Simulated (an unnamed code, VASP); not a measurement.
## One calculation of Si3N2, two programs

The input INCAR:

```
SYSTEM = Si3N2
PREC     = Accurate       ! precision mode
ENCUT    = 600            ! plane-wave cutoff, eV
EDIFF    = 1E-6           ! SCF threshold, eV
ISMEAR   = 0              ! smearing method
SIGMA    = 0.1            ! smearing width, eV
LREAL    = .False.        ! projectors in reciprocal space
LASPH    = .True.         ! aspherical terms in the spheres
NELM     = 80             ! most SCF steps
ALGO     = Normal         ! electronic algorithm
ISIF     = 3              ! what is computed and relaxed
LWAVE    = .False.        ! write WAVECAR
LCHARG   = .False.        ! write CHGCAR
GGA      = PE             ! functional
IBRION   = 2              ! ionic algorithm
NSW      = 80             ! ionic steps
EDIFFG   = -0.01          ! ionic threshold
```

File KPOINTS:

```
Automatic mesh
0
Gamma
  12 12 12
  0 0 0
```

Contents of POSCAR:

```
Si3N2
1.0
    1.3827225915      0.7983152604      7.8060179472
   -1.3827225915      0.7983152604      7.8060179472
    0.0000000000     -1.5966305209      7.8060179472
Si N
3 2
Direct
    0.7831205098      0.7831205098      0.7831205098
    0.2168794902      0.2168794902      0.2168794902
    0.0000000000      0.0000000000      0.0000000000
    0.6229305427      0.6229305427      0.6229305427
    0.3770694573      0.3770694573      0.3770694573
```

Input for the unnamed code:

```yaml
crystal:
  lattice:
    - [1.3827225915, 0.7983152604, 7.8060179472]
    - [-1.3827225915, 0.7983152604, 7.8060179472]
    - [0.0, -1.5966305209, 7.8060179472]
  atoms:
    - { symbol: Si, position: [0.7831205098, 0.7831205098, 0.7831205098] }
    - { symbol: Si, position: [0.2168794902, 0.2168794902, 0.2168794902] }
    - { symbol: Si, position: [0.0, 0.0, 0.0] }
    - { symbol: "N", position: [0.6229305427, 0.6229305427, 0.6229305427] }
    - { symbol: "N", position: [0.3770694573, 0.3770694573, 0.3770694573] }
basis:
  ecutwfc: 420
kpoints:
  mp_grid: { grid: [12, 12, 12] }
hamiltonian:
  xc: pbe
scf:
  occupations: { method: gaussian, width: 0.1 }
output:
  forces: true
  stress: true
  eigenvalues: true
relax:
  adjacent_minimum: "off"
  f_tol: 0.01
  max_steps: 60
  cell: { stress_tol: 0.1 }
```

Alike in both runs: task relaxation of cell and atoms; functional PBE; k mesh 12 × 12 × 12; occupations gaussian, width 0.1 eV; no spin polarisation.

```csv
,VASP,unnamed code
version,VASP 6.6.1,unnamed code
potentials or method,"VASP PAW PBE potentials, release 64 (Si, N), cutoff 600 eV","scalar-relativistic, plane waves, PAW"
valence electrons in the cell,22,22
```

|  | VASP | unnamed code | unnamed code less VASP |
| --- | --- | --- | --- |
| gap on the k mesh at the Fermi level, each at its own relaxed structure (eV) | none | none | - |
| relaxed volume (Å³/atom) | 10.34 | 10.35 | +0.008 |
| relaxed length of the cell vector where the two differ most (Å) | 7.968 | 7.968 | +0.0008 |

A gap of «none» marks a metal or a gap that the smearing closes.

Noted on VASP's run: the relaxation stopped at its first step, so nothing moved.

Cost of the runs:

- unnamed code: 61 s of wall time on 1 thread of an Intel Xeon Platinum 8259CL (Skylake/Cascade Lake), started by `dft run input.yaml --threads 1 --pin off --max-ram 2560MiB --backend cpu --events-out ev --progress --plain --runs-dir out`.

Each run was timed once on a shared host, so it is rough. The unnamed code's time covers its whole relaxation, of 5 steps. The unnamed code was a development build.
